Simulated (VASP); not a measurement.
Write the native input for VASP 6.6.1 that does the following.

* Task: single point
* Functional: PBE
* Potentials or basis: VASP PAW PBE potentials, release 64 (Ga_d, N)
* Cutoff: 520 eV
* k mesh: 10 × 10 × 10
* Occupations: gaussian, width 0.05 eV
* Spin: no spin polarisation
* Dipole correction: no
* Further INCAR settings: ALGO = Normal; EDIFF = 1e-07; NBANDS = 16

The structure of GaN lies in POSCAR:

```
GaN
1.0
    0.0000000000      2.2535006075      2.2535006075
    2.2535006075      0.0000000000      2.2535006075
    2.2535006075      2.2535006075      0.0000000000
Ga N
1 1
Direct
   -0.0336264488     -0.0336264488     -0.0336264488
    0.7500000000      0.7500000000      0.7500000000
```

This cell differs from its parent crystal: all Ga atoms moved +0.263 Å, as atom 1 towards its neighbour atom 2 (N) at 1.952 Å.

The input as run:

INCAR

```
SYSTEM = GaN
ALGO     = Normal         ! electronic algorithm
EDIFF    = 1E-7           ! SCF threshold, eV
ENCUT    = 520            ! plane-wave cutoff, eV
GGA      = PE             ! functional
ISIF     = 2              ! what is computed and relaxed
ISMEAR   = 0              ! smearing method
LASPH    = .TRUE.         ! aspherical terms in the spheres
LCHARG   = .FALSE.        ! write CHGCAR
LREAL    = .FALSE.        ! projectors in reciprocal space
LWAVE    = .FALSE.        ! write WAVECAR
NBANDS   = 16             ! bands
NELM     = 100            ! most SCF steps
PREC     = Accurate       ! precision mode
SIGMA    = 0.05           ! smearing width, eV
```

KPOINTS

```
k-points
0
G
  10 10 10
  0 0 0
```

Potentials or basis: VASP PAW PBE potentials, release 64 (Ga_d, N).

Command:

```bash
$ cat potpaw_PBE.64/Ga_d/POTCAR potpaw_PBE.64/N/POTCAR > POTCAR
$ mpirun -np 1 vasp_std > vasp.out
```

It gave:

- Pressure: 15.4 GPa
- Largest force: 6.145 eV/Å
- Band gap on the k mesh: 1.48 eV, direct

Caveat: the cell differs from its parent crystal (all Ga atoms moved +0.263 Å, as atom 1 towards its neighbour atom 2 (N) at 1.952 Å); forces of over 1 eV/Å act on the atoms, so gaps and moduli don't describe the material at rest.

Wall time 49 s on 1 thread of Intel Xeon 6975P-C, with other jobs on the host, peak memory 0.17 GiB.
